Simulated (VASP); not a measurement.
Wanted: the native input for a VASP 6.6.1 run.

```
Task                   : relaxation of cell and atoms
Functional             : PBEsol
Potentials or basis    : VASP PAW PBE potentials, release 64 (Co, Si)
Cutoff                 : 600 eV
k mesh                 : 14 × 14 × 14
Occupations            : gaussian, width 0.1 eV
Spin                   : no spin polarisation
Target pressure        : 50 GPa
Dipole correction      : no
Further INCAR settings : ALGO = Normal; EDIFF = 1e-06; IBRION = 2; EDIFFG = -0.008; NSW = 70; ISIF = 3
```

The structure of CoSi2 lies in POSCAR:

```
CoSi2
1.0
    0.0000000000      2.5013093731      2.5013093731
    2.5013093731      0.0000000000      2.5013093731
    2.5013093731      2.5013093731      0.0000000000
Co Si
1 2
Direct
    0.0000000000      0.0000000000      0.0000000000
    0.2500000000      0.2500000000      0.2500000000
    0.7500000000      0.7500000000      0.7500000000
```

One way to write it, as run:

INCAR

```
ALGO = Normal ; EDIFF = 1E-6
EDIFFG = -0.008 ; ENCUT = 600
GGA = PS ; IBRION = 2
ISIF = 3 ; ISMEAR = 0
LASPH = True ; LCHARG = False
LREAL = False ; LWAVE = False
NELM = 60 ; NSW = 70
PREC = Accurate ; PSTRESS = 500.0
SIGMA = 0.1
```

KPOINTS

```
k-points
0
Gamma
  14 14 14
```

Potentials or basis: VASP PAW PBE potentials, release 64 (Co, Si).

Launch:

```console
$ cat potpaw_PBE.64/Co/POTCAR potpaw_PBE.64/Si/POTCAR > POTCAR
$ mpirun -np 1 vasp_std > vasp.out
```

Results of the run:

* Relaxed volume: 10.50 Å³/atom
* Relaxed cell: a = 3.545 Å, b = 3.545 Å, c = 3.545 Å, α = 60.00°, β = 60.00°, γ = 60.00°
* Space group after relaxing (to 0.1 Å): Fm-3m (No. 225)
* Energy change on relaxing (the run minimises the enthalpy): -20.7 meV/atom
* Ionic steps: 3
* Pressure after relaxing: 50.0 GPa
* Band gap on the k mesh: zero (an odd number of electrons rules out a gap without spin polarisation)

Caveat: the cell is relaxed towards a set pressure, so the run minimises the enthalpy, not the energy; the PAW data sets were made with another functional, which shifts forces and pressure a little; the run has no spin polarisation.

Run time: 65 s on 1 thread of Intel(R) Xeon(R) Platinum 8488C (Sapphire Rapids) (shared host), peak memory 0.2 GiB.
